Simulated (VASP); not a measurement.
Set up this calculation in VASP 6.6.1, as the native input.

- Task: single point
- Functional: PBEsol
- Potentials or basis: VASP PAW PBE potentials, release 64 (Nb_sv)
- Cutoff: 500 eV
- k mesh: 18 × 18 × 18
- Occupations: gaussian, width 0.1 eV
- Spin: no spin polarisation
- Dipole correction: no
- Further INCAR settings: ALGO = Normal; EDIFF = 1e-06; NBANDS = 12

The structure of Nb lies in POSCAR:

```
Nb
1.0
   -1.6362123546      1.6362123546      1.6362123546
    1.6362123546     -1.6362123546      1.6362123546
    1.6362123546      1.6362123546     -1.6362123546
Nb
1
Direct
    0.0000000000      0.0000000000      0.0000000000
```

One way to write it, as run:

INCAR

```
  ALGO = Normal
  EDIFF = 1E-6
  ENCUT = 500
  GGA = PS
  GGA_COMPAT = F
  ISIF = 2
  ISMEAR = 0
  LASPH = T
  LCHARG = T
  LELF = T
  LREAL = F
  LVHAR = T
  LWAVE = F
  NBANDS = 12
  NELM = 120
  PREC = Accurate
  SIGMA = 0.1
```

KPOINTS

```
k-points
0
Gamma
  18 18 18
```

Potentials or basis: VASP PAW PBE potentials, release 64 (Nb_sv).

Command:

```console
$ cat potpaw_PBE.64/Nb_sv/POTCAR > POTCAR
$ mpirun -np 1 vasp_std > vasp.out
```

It gave:

```
Pressure               : -0.4 GPa
Band gap on the k mesh : zero (an odd number of electrons rules out a gap without spin polarisation)
```

Caveat: the PAW data sets were made with another functional, which shifts forces and pressure a little.

It took 34 s on 1 thread of Intel(R) Xeon(R) Processor (Emerald Rapids) (shared host), peak memory 0.16 GiB.
